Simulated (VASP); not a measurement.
## AlAs: single point with PBE+D3(BJ)

The system is AlAs, a slab with vacuum.

```
Al As
1.0
     4.03816    0.00000    0.00000
    -2.01908    3.49715    0.00000
     0.00000    0.00000   18.41728
Al As
2 2
Cartesian
  0.0000 2.3314 4.9586
  2.6921 0.7771 8.9573
  2.0191 1.1657 4.5000
  4.7112 -0.3886 8.4986
```

This cell differs from its parent crystal: layers slid over each other.

| Property | Result |
| --- | --- |
| Program | VASP 6.6.1 |
| Task | single point |
| Functional | PBE |
| Dispersion | D3(BJ) |
| Potentials or basis | VASP PAW PBE potentials, release 64 (Al, As) |
| Cutoff | 400 eV |
| k mesh | 9 × 9 × 1 |
| Occupations | gaussian, width 0.05 eV |
| Spin | no spin polarisation |
| Dipole correction | yes |
| Further INCAR settings | ALGO = Normal; EDIFF = 1e-06; NBANDS = 16; NELMDL = -8 |

- Largest force: 0.175 eV/Å
- Band gap on the k mesh: 1.14 eV (least direct gap 1.20 eV)
- Dispersion energy per atom: -0.185 eV

Forces on the atoms (eV/Å):
```
Al  -0.050  0.029  0.165
Al  -0.026  0.015 -0.065
As   0.027 -0.015 -0.006
As   0.049 -0.028 -0.094
```

Levels at points of the mesh, in eV from the valence-band top:
```csv
k point,band 5,band 6,band 7,band 8,band 9,band 10,band 11,band 12
"(0.00, 0.00, 0.00)",-1.25,-1.25,-0.48,-0.47,1.14,1.97,3.09,4.03
```

It took 120 s on 1 thread of Intel Xeon 8481C (shared host), peak memory 0.32 GiB.

Caveat: the cell differs from its parent crystal (layers slid over each other).
